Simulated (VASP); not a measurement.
Runs of VASP 6.6.1 on BN. The structure is that of space group P6_3/mmc (No. 194), or close to it. The cells are those of the table. 

| level | cell | cutoff (eV) | gap on the mesh (eV) | pressure (GPa) |
| --- | --- | --- | --- | --- |
| r2SCAN | a = 2.500, b = 2.500, c = 6.879 Å, angles 90.0, 90.0, 120.0°, 4 atoms | 660 | (c) | (b) |
| r2SCAN | a = 2.533, b = 2.533, c = 6.969 Å, angles 90.0, 90.0, 120.0°, 4 atoms | 660 | 4.88 | (a) |
| PBEsol | a = 2.504, b = 2.504, c = 7.011 Å, angles 90.0, 90.0, 120.0°, 4 atoms | 600 | 4.26 | 0.3 |
| r2SCAN | a = 2.466, b = 2.466, c = 6.786 Å, angles 90.0, 90.0, 120.0°, 4 atoms | 660 | 4.98 | 11.3 |
| PBE | a = 2.512, b = 2.512, c = 8.375 Å, angles 90.0, 90.0, 120.0°, 4 atoms | 600 | 4.39 | 0.1 |

Alike in all rows: task single point; potentials or basis VASP PAW PBE potentials, release 64 (B, N); no spin polarisation; k mesh 12 × 12 × 4; smearing fermi-dirac 0.02 eV.

**Question.** Fill in the values left out.

**Answer.** (a) -8.2; (b) 0.6; (c) 4.93.

Caveats: the PAW data sets were made with another functional, which shifts forces and pressure a little (at least some runs); this functional lacks dispersion, which binds layers or chains, so the pressure and a relaxed spacing across them are unreliable (at least some runs); the stress differs along the axes, from -12 to -0 GPa (at least some runs); the stress differs along the axes, from 0 to 17 GPa (at least some runs).

A k mesh can miss the band edges.

Wall-clock times with 4 atoms in the input: PBEsol single point, 27 s; PBE single point, 41 s; r2SCAN single point (3 runs), 2.2 to 2.4 min each. They ran on one MPI rank of Intel Xeon 8259CL. Launch command: `mpirun -np 1 vasp_std > vasp.out`. The times give a sense of scale, and aren't a controlled comparison. The hosts were shared with other jobs, which can slow a run.
